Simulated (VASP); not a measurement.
# Bi2Te3 (R-3m) in VASP: a series of runs

Runs on Bi2Te3. Level: PBEsol. Tasks: single point.

Everything below comes from runs of VASP 6.6.1. Logs are shortened: lines on timing, memory, paths and dates and some standing lists are left out, and cuts for length are marked.

## Step 1: The cell of the first run

It takes space group R-3m (No. 166, trigonal). Conventional cell: a = 4.418 Å, b = 4.418 Å, c = 32.257 Å, α = 90.00°, β = 90.00°, γ = 120.00°. Within 4.0 Å of Bi (site symmetry 3m) lie 6 Te at 3.07 to 3.27 Å. Te (site symmetry 3m) has 3 Bi at 3.07 Å and 3 Te at 4.12 Å within 4.2 Å. Within 4.6 Å of Te (site symmetry -3m) lie 6 Bi at 3.27 Å and 12 Te at 4.42 to 4.54 Å.

## Step 2: Single point, PBEsol

File INCAR:

```
PREC = Accurate ; ENCUT = 500
EDIFF = 1E-6 ; ISMEAR = 0
SIGMA = 0.1 ; LREAL = False
LASPH = True ; NELM = 120
ALGO = Normal ; ISIF = 2
LWAVE = False ; LCHARG = False
GGA = PS ; NBANDS = 32
GGA_COMPAT = False
```

File KPOINTS:

```
regular mesh
0
Gamma
  6 6 6
```

File POSCAR:

```
Bi2Te3
1.0
    2.2090652200      1.2754044000     10.7524330100
   -2.2090652200      1.2754044000     10.7524330100
    0.0000000000     -2.5508088000     10.7524330100
Bi Te
2 3
Direct
    0.6031702300      0.6031702300      0.6031702300
    0.3968297700      0.3968297700      0.3968297700
    0.7831922600      0.7831922600      0.7831922600
    1.0000000000      0.0000000000      0.0000000000
    0.2168077400      0.2168077400      0.2168077400
```

Potentials or basis: VASP PAW PBE potentials, release 64 (Bi_d, Te).

Started as:

```sh
> cat potpaw_PBE.64/Bi_d/POTCAR potpaw_PBE.64/Te/POTCAR > POTCAR
> mpirun -np 1 vasp_std > vasp.out
```

OUTCAR:

```text
PREC = Accurate
   ENCUT = 500
   EDIFF = 1E-6
   ISMEAR = 0
   LREAL = False
   LASPH = True
   NELM = 120
   ISIF = 2
   GGA = PS

 ion  position               nearest neighbor table
   1  0.603  0.603  0.603-   5 3.07   5 3.07   5 3.07   4 3.27   4 3.27   4 3.27
   2  0.397  0.397  0.397-   3 3.07   3 3.07   3 3.07   4 3.27   4 3.27   4 3.27
   3  0.783  0.783  0.783-   2 3.07   2 3.07   2 3.07
   4  0.000  0.000  0.000-   1 3.27   1 3.27   2 3.27   2 3.27   1 3.27   2 3.27
   5  0.217  0.217  0.217-   1 3.07   1 3.07   1 3.07

  LATTYP: Found a trigonal (rhomboedric) cell.
 ALAT       =    11.0508570330
 COS(alpha) =     0.9200800596

  Lattice vectors:

 A1 = (   2.2090652200,   1.2754044000,  10.7524330100)
 A2 = (  -2.2090652200,   1.2754044000,  10.7524330100)
 A3 = (   0.0000000000,  -2.5508088000,  10.7524330100)

Analysis of symmetry for initial positions (statically):
=====================================================================
 Subroutine PRICEL returns:
 Original cell was already a primitive cell.

 Routine SETGRP: Setting up the symmetry group for a
 trigonal (rhombohedral) supercell.

 Subroutine GETGRP returns: Found 12 space group operations
 (whereof 12 operations were pure point group operations)
 out of a pool of 12 trial point group operations.

The static configuration has the point symmetry D_3d.

Analysis of symmetry for dynamics (positions and initial velocities):
=====================================================================
 Subroutine PRICEL returns:
 Original cell was already a primitive cell.

 Routine SETGRP: Setting up the symmetry group for a
 trigonal (rhombohedral) supercell.

 Subroutine GETGRP returns: Found 12 space group operations
 (whereof 12 operations were pure point group operations)
 out of a pool of 12 trial point group operations.

The dynamic configuration has the point symmetry D_3d.

 Subroutine INISYM returns: Found 12 space group operations
 (whereof 12 operations are pure point group operations),
 and found     1 'primitive' translations

----------------------------------------------------------------------------------------

                                     Primitive cell

  volume of cell :     181.7668

  direct lattice vectors                    reciprocal lattice vectors
     2.209065220  1.275404400 10.752433010     0.226340081  0.130677506  0.031000736
    -2.209065220  1.275404400 10.752433010    -0.226340081  0.130677506  0.031000736
     0.000000000 -2.550808800 10.752433010     0.000000000 -0.261355013  0.031000736

  length of vectors
    11.050857033 11.050857033 11.050857033     0.263187174  0.263187174  0.263187174

  position of ions in fractional coordinates (direct lattice)
     0.603170230  0.603170230  0.603170230
     0.396829770  0.396829770  0.396829770
     0.783192260  0.783192260  0.783192260
     0.000000000  0.000000000  0.000000000
     0.216807740  0.216807740  0.216807740

  ion indices of the primitive-cell ions
   primitive index   ion index
                 1           1
                 2           2
                 3           3
                 4           4
                 5           5

----------------------------------------------------------------------------------------

 KPOINTS: regular mesh

Automatic generation of k-mesh.
 Grid dimensions read from file:
 generate k-points for:    6    6    6

 Generating k-lattice:

  Cartesian coordinates                     Fractional coordinates (reciprocal lattice)
     0.037723347  0.021779584  0.005166789     0.166666667  0.000000000  0.000000000
    -0.037723347  0.021779584  0.005166789     0.000000000  0.166666667  0.000000000
     0.000000000 -0.043559169  0.005166789     0.000000000  0.000000000  0.166666667

  Length of vectors
     0.043864529  0.043864529  0.043864529

  Shift w.r.t. Gamma in fractional coordinates (k-lattice)
     0.000000000  0.000000000  0.000000000

 Subroutine IBZKPT returns following result:
 ===========================================

 Found     32 irreducible k-points:

 Following reciprocal coordinates:
            Coordinates               Weight
  0.000000  0.000000  0.000000      1.000000
  0.166667 -0.000000 -0.000000      6.000000
  0.333333  0.000000 -0.000000      6.000000
  0.500000  0.000000 -0.000000      3.000000
  0.166667  0.166667 -0.000000      6.000000
  0.333333  0.166667 -0.000000     12.000000
[... 16 lines left out ...]
  0.500000  0.500000  0.166667      6.000000
 -0.333333  0.500000  0.166667     12.000000
 [... further k-points ...]
   k-points           NKPTS =     32   k-points in BZ     NKDIM =     32   number of bands    NBANDS=     32
   number of dos      NEDOS =    301   number of ions     NIONS =      5
   total plane-waves  NPLWV = 592704
   dimension x,y,z NGX =    84 NGY =   84 NGZ =   84
   dimension x,y,z NGXF=   168 NGYF=  168 NGZF=  168
   ions per type =               2   3
   NGX,Y,Z   is equivalent  to a cutoff of  12.64, 12.64, 12.64 a.u.
   NGXF,Y,Z  is equivalent  to a cutoff of  25.27, 25.27, 25.27 a.u.
 SYSTEM =  unknown system
   PREC   = accura    normal or accurate (medium, high low for compatibility)
   ISTART =      0    job   : 0-new  1-cont  2-samecut
   ICHARG =      2    charge: 1-file 2-atom 10-const
   ISPIN  =      1    spin polarized calculation?
   LNONCOLLINEAR =      F non collinear calculations
   LSORBIT =      F    spin-orbit coupling
   LASPH  =      T    aspherical Exc in radial PAW
   ENCUT  =  500.0 eV  36.75 Ry    6.06 a.u.  20.15 20.15 20.15*2*pi/ulx,y,z
   NELM   =    120;   NELMIN=  2; NELMDL= -5     # of ELM steps
   EDIFF  = 0.1E-05   stopping-criterion for ELM
   LREAL  =      F    real-space projection
   EDIFFG = 0.1E-04   stopping-criterion for IOM
   NSW    =      0    number of steps for IOM
   IBRION =     -1    ionic relax: 0-MD 1-quasi-New 2-CG
   NFREE  =      0    steps in history (QN), initial steepest desc. (CG)
   ISIF   =      2    stress and relaxation
   ISYM   =      2    0-nonsym 1-usesym 2-fastsym
   POTIM  = 0.5000    time-step for ionic-motion
   TEBEG  =    0.0;   TEEND  =   0.0 temperature during run
   PSTRESS=    0.0 pullay stress
   NELECT =      48.0000    total number of electrons
   NUPDOWN=      -1.0000    fix difference up-down
   EMIN   =  10.00;   EMAX   =-10.00  energy-range for DOS
   EFERMI =   0.00;   METHOD = LEGACY
   ISMEAR =     0;   SIGMA  =   0.10  broadening in eV -4-tet -1-fermi 0-gaus
   EFERMI_NEDOS =   21; number of points for ismear=-14 and -15
   IALGO  =     38    algorithm
   IMIX   =      4    mixing-type and parameters
     AMIX     =   0.40;   BMIX     =  1.00
     AMIX_MAG =   1.60;   BMIX_MAG =  1.00
  volume/ion in A,a.u.               =      36.35       245.32
  Fermi-wavevector in a.u.,A,eV,Ry     =   1.050309  1.984796 15.009254  1.103149
  Thomas-Fermi vector in A             =   2.185307
   LORBIT       =      0    0 simple, 1 ext, 2 COOP (PROOUT), +10 PAW based schemes
   GGA     = PS    functional components
   LHFCALC =     F    Hartree Fock is set to
   AEXX    =    0.0000 exact exchange contribution
   IVDW    =     0    specifies the selected vdW correction
   LEPSILON=     F    determine dielectric tensor
   LRPA    =     F    only Hartree local field effects (RPA)
 non-spin polarized calculation
 Gauss-broadening in eV      SIGMA  =   0.10
  energy-cutoff  :      500.00
  volume of cell :      181.77
 maximum number of plane-waves:      4632
 NGX is ok and might be reduce to    84

 number of electron      47.9999999 magnetization

 Free energy of the ion-electron system (eV)
  ---------------------------------------------------
  ext. energy  EPLUGINS =         0.00000000
  ---------------------------------------------------
  free energy    TOTEN  =       -20.21407940 eV

  energy without entropy =      -20.21407900  energy(sigma->0) =      -20.21407920

 E-fermi :   5.2064     XC(G=0):  -9.1192

 val. band max:        4.9367706455   @ k =   0.0000   0.0000   0.0000
 cond. band min:       5.4748261771   @ k =   0.0000   0.0000   0.0000
 fundamental gap:      0.5380555317
 Fermi energy:         5.2064496092

 k-point     1 :       0.0000    0.0000    0.0000
  band No.  band energies     occupation
      1     -17.8612      2.00000
      2     -17.8612      2.00000
      3     -17.8599      2.00000
      4     -17.8599      2.00000
      5     -17.8535      2.00000
      6     -17.8523      2.00000
[... 24 lines left out ...]
     31      10.1007      0.00000
     32      11.1064      0.00000

 k-point     2 :       0.1667   -0.0000   -0.0000
  band No.  band energies     occupation
      1     -17.8633      2.00000
      2     -17.8617      2.00000
      3     -17.8589      2.00000
      4     -17.8576      2.00000
      5     -17.8522      2.00000
      6     -17.8509      2.00000
[... 24 lines left out ...]
     31       9.6108      0.00000
     32      10.3997      0.00000

 k-point     3 :       0.3333    0.0000   -0.0000
  band No.  band energies     occupation
      1     -17.8683      2.00000
      2     -17.8662      2.00000
      3     -17.8566      2.00000
      4     -17.8547      2.00000
      5     -17.8540      2.00000
      6     -17.8519      2.00000
[... 24 lines left out ...]
     31       9.2066      0.00000
     32      10.6268      0.00000

 k-point     4 :       0.5000    0.0000   -0.0000
  band No.  band energies     occupation
      1     -17.8710      2.00000
      2     -17.8685      2.00000
      3     -17.8564      2.00000
      4     -17.8550      2.00000
      5     -17.8540      2.00000
      6     -17.8529      2.00000
[... 24 lines left out ...]
     31       8.7593      0.00000
     32      10.3836      0.00000

 k-point     5 :       0.1667    0.1667   -0.0000
  band No.  band energies     occupation
      1     -17.8633      2.00000
      2     -17.8617      2.00000
      3     -17.8589      2.00000
      4     -17.8576      2.00000
      5     -17.8522      2.00000
      6     -17.8509      2.00000
[... 584 lines left out ...]
     31       9.5949      0.00000
     32      10.2286      0.00000

 k-point    22 :      -0.1667    0.3333    0.1667
  band No.  band energies     occupation
      1     -17.8679      2.00000
      2     -17.8661      2.00000
      3     -17.8583      2.00000
      4     -17.8559      2.00000
      5     -17.8527      2.00000
      6     -17.8511      2.00000
[... 24 lines left out ...]
     31       9.2453      0.00000
     32      10.9689      0.00000

 k-point    23 :       0.5000    0.5000    0.1667
  band No.  band energies     occupation
      1     -17.8683      2.00000
      2     -17.8662      2.00000
      3     -17.8565      2.00000
      4     -17.8546      2.00000
      5     -17.8540      2.00000
      6     -17.8519      2.00000
[... 24 lines left out ...]
     31       9.1251      0.00000
     32      10.3734      0.00000

 k-point    24 :      -0.3333    0.5000    0.1667
  band No.  band energies     occupation
      1     -17.8679      2.00000
      2     -17.8661      2.00000
      3     -17.8583      2.00000
      4     -17.8559      2.00000
      5     -17.8528      2.00000
      6     -17.8511      2.00000
[... 24 lines left out ...]
     31       9.6440      0.00000
     32      10.5335      0.00000

 [... further k-points ...]

------------------------ aborting loop because EDIFF is reached ----------------------------------------

  FORCE on cell =-STRESS in cart. coord.  units (eV):
  Direction    XX          YY          ZZ          XY          YZ          ZX
  --------------------------------------------------------------------------------------
  -------------------------------------------------------------------------------------
  Total       -1.6901102     -1.6901102     -1.7323041      0.0000000      0.0000000      0.0000000
  in kB      -14.8974229    -14.8974229    -15.2693402      0.0000000      0.0000000      0.0000000
  external PRESSURE =     -15.0213954 kB  Pullay stress =       0.0000000 kB

 VOLUME and BASIS-vectors are now :
 -----------------------------------------------------------------------------
  energy-cutoff  :      500.00
  volume of cell :      181.77
      direct lattice vectors                 reciprocal lattice vectors
     2.209065220  1.275404400 10.752433010     0.226340081  0.130677506  0.031000736
    -2.209065220  1.275404400 10.752433010    -0.226340081  0.130677506  0.031000736
     0.000000000 -2.550808800 10.752433010     0.000000000 -0.261355013  0.031000736

 POSITION                                       TOTAL-FORCE (eV/Angst)
 -----------------------------------------------------------------------------------
      0.00000      0.00000     19.45664         0.000000     -0.000000      0.080707
      0.00000      0.00000     12.80066         0.000000     -0.000000     -0.080707
      0.00000      0.00000     25.26367         0.000000      0.000000      0.011544
      0.00000      0.00000      0.00000        -0.000000      0.000000      0.000000
      0.00000      0.00000      6.99363         0.000000      0.000000     -0.011544
 -----------------------------------------------------------------------------------
    total drift:                               -0.000000      0.000000      0.000000

  FREE ENERGIE OF THE ION-ELECTRON SYSTEM (eV)
  ---------------------------------------------------
  free  energy   TOTEN  =       -20.2140794038 eV

  energy  without entropy=      -20.2140789980  energy(sigma->0) =      -20.21407920
```

It took 28 min on 1 thread of Oxide Virtual Turin-like, shared host; peak memory 1.1 GiB.

Results:

```
Free energy            : -20.2141 eV
Pressure               : -1.5 GPa
Largest force          : 0.081 eV/Å
Band gap on the k mesh : 0.54 eV
```

Forces on the atoms (eV/Å):
```
Bi   0.000  0.000  0.081
Bi   0.000  0.000 -0.081
Te   0.000  0.000  0.012
Te   0.000  0.000  0.000
Te   0.000  0.000 -0.012
```

Levels at points of the mesh, in eV from the valence-band top:
```tsv
k point	band 22	band 23	band 24	band 25	band 26	band 27
(0.00, 0.00, 0.00)	-0.55	-0.55	0.00	0.54	1.17	1.17
(0.50, 0.00, 0.00)	-1.63	-0.66	-0.47	0.94	1.74	2.70
(0.50, 0.50, 0.00)	-1.39	-0.91	-0.87	1.45	1.52	2.22
(0.50, 0.50, 0.50)	-0.65	-0.65	-0.24	0.78	1.37	1.37
```

Caveat: the PAW data sets were made with another functional, which shifts forces and pressure a little; spin-orbit coupling is left out, which moves the levels of the heavy elements. A k mesh can miss the band edges.

## Step 3: Single point, PBEsol

This run uses another cell than the first one, of 33.60 Å³/atom.

File INCAR:

```
PREC     = Accurate       # precision mode
ENCUT    = 500            # plane-wave cutoff, eV
EDIFF    = 1E-6           # SCF threshold, eV
ISMEAR   = 0              # smearing method
SIGMA    = 0.02           # smearing width, eV
LREAL    = F              # projectors in reciprocal space
LASPH    = T              # aspherical terms in the spheres
NELM     = 120            # most SCF steps
ALGO     = Normal         # electronic algorithm
ISIF     = 2              # what is computed and relaxed
LWAVE    = F              # write WAVECAR
LCHARG   = F              # write CHGCAR
GGA      = PS             # functional
NBANDS   = 32             # bands
GGA_COMPAT= F
```

File KPOINTS:

```
regular mesh
0
Gamma
  9 9 9
```

File POSCAR:

```
Bi2Te3
1.0
    2.1909200496      1.2649282804     10.1033098465
   -2.1909200496      1.2649282804     10.1033098465
    0.0000000000     -2.5298565609     10.1033098465
Bi Te
2 3
Direct
    0.6001409669      0.6001409669      0.6001409669
    0.3998590331      0.3998590331      0.3998590331
    0.7900287609      0.7900287609      0.7900287609
    1.0000000000      0.0000000000      0.0000000000
    0.2099712391      0.2099712391      0.2099712391
```

Potentials or basis: VASP PAW PBE potentials, release 64 (Bi_d, Te).

Started as:

```sh
> cat potpaw_PBE.64/Bi_d/POTCAR potpaw_PBE.64/Te/POTCAR > POTCAR
> mpirun -np 1 vasp_std > vasp.out
```

Wall time 50 min (1 thread of Oxide Virtual Turin-like, shared host); peak memory 1.1 GiB.

Results (log left out):

| Quantity | Value |
| --- | --- |
| Free energy | -20.2971 eV |
| Pressure | 0.0 GPa |
| Largest force | 0.017 eV/Å |
| Band gap on the k mesh | 0.20 eV |

Forces on the atoms (eV/Å):
```
Bi   0.000  0.000  0.011
Bi   0.000  0.000 -0.011
Te   0.000  0.000  0.017
Te   0.000  0.000  0.000
Te   0.000  0.000 -0.017
```

Levels at points of the mesh, in eV from the valence-band top:
```
           k point  band 22  band 23  band 24  band 25  band 26  band 27
(0.00, 0.00, 0.00)    -0.89    -0.89     0.00     0.20     0.63     0.63
```

Caveat: the PAW data sets were made with another functional, which shifts forces and pressure a little; spin-orbit coupling is left out, which moves the levels of the heavy elements. A k mesh can miss the band edges.
